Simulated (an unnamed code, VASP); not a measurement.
# Two plane-wave programs on Li3Os

INCAR

```
PREC = Accurate ; ENCUT = 600
EDIFF = 1E-7 ; ISMEAR = 0
SIGMA = 0.1 ; LREAL = F
LASPH = T ; NELM = 100
ALGO = Normal ; ISIF = 3
LWAVE = F ; LCHARG = F
GGA = PE ; IBRION = 2
NSW = 90 ; EDIFFG = -0.04
```

The input KPOINTS:

```
Automatic mesh
0
Gamma
  6 6 2
```

POSCAR

```
Li3Os
1.0
    3.0821822400      0.0000000000      0.0000000000
   -1.5410911200      2.6692481200      0.0000000000
    0.0000000000      0.0000000000      9.3772228000
Li Os
3 1
Direct
    0.6666666700      0.3333333300      0.7397164500
    0.0000000000      0.0000000000      0.0000000000
    0.3333333300      0.6666666700      0.2602835500
    0.0000000000      0.0000000000      0.5000000000
```

Input for the unnamed code:

```yaml
crystal:
  lattice:
    - [3.08218224, 0.0, 0.0]
    - [-1.54109112, 2.66924812, 0.0]
    - [0.0, 0.0, 9.3772228]
  atoms:
    - { symbol: Li, position: [0.66666667, 0.33333333, 0.73971645] }
    - { symbol: Li, position: [0.0, 0.0, 0.0] }
    - { symbol: Li, position: [0.33333333, 0.66666667, 0.26028355] }
    - { symbol: Os, position: [0.0, 0.0, 0.5] }
basis:
  ecutwfc: 420
kpoints:
  mp_grid: { grid: [6, 6, 2] }
hamiltonian:
  xc: pbe
scf:
  occupations: { method: gaussian, width: 0.1 }
  lower_state_search: "off"
output:
  forces: true
  stress: true
  eigenvalues: true
relax:
  adjacent_minimum: "off"
  f_tol: 0.04
  max_steps: 70
  cell: { stress_tol: 0.4 }
```

Alike in both runs: task relaxation of cell and atoms; functional PBE; k mesh 6 × 6 × 2; occupations gaussian, width 0.1 eV; no spin polarisation.

```csv
,VASP,unnamed code
version,VASP 6.6.1,unnamed code
potentials or method,"VASP PAW PBE potentials, release 64 (Li_sv, Os), cutoff 600 eV","scalar-relativistic, plane waves, PAW"
valence electrons in the cell,17,25
```

```csv
,VASP,unnamed code,unnamed code less VASP
"gap on the k mesh at the Fermi level, each at its own relaxed structure (eV)",none,none,-
relaxed volume (Å³/atom),15.14,15.24,+0.096
relaxed length of the cell vector where the two differ most in proportion (Å),9.752,9.786,+0.0341
```

A gap of «none» marks a metal or a gap that the smearing closes. VASP's potentials hold 17 valence electrons a cell and the unnamed code's 25, so a difference there can come from the potentials and not from the codes.

The k mesh is coarse, so the values compare programs but aren't converged. Spin-orbit coupling is off throughout. Noted on VASP's run: the cutoff is under 1.25 times that of the potentials, so the pressure is a little rough; the volume moved by over 15 %.

Cost of the runs:

|  | unnamed code | VASP |
| --- | --- | --- |
| wall time | 8.1 s | not given |
| run on | 1 thread | 1 core |
| processor | Arm Neoverse V2 | Intel Xeon 8259CL |
| launch command | `dft run input.yaml --threads 1 --pin off --max-ram 2048MiB --backend cpu --events-out ev --progress --plain --runs-dir out` | `mpirun -np 1 vasp_std > vasp.out` |

Each time is that of a single run on a shared host, so it is rough. The unnamed code's time covers its whole relaxation, of 6 steps. The unnamed code was a development build. These times show the scale of the cost.
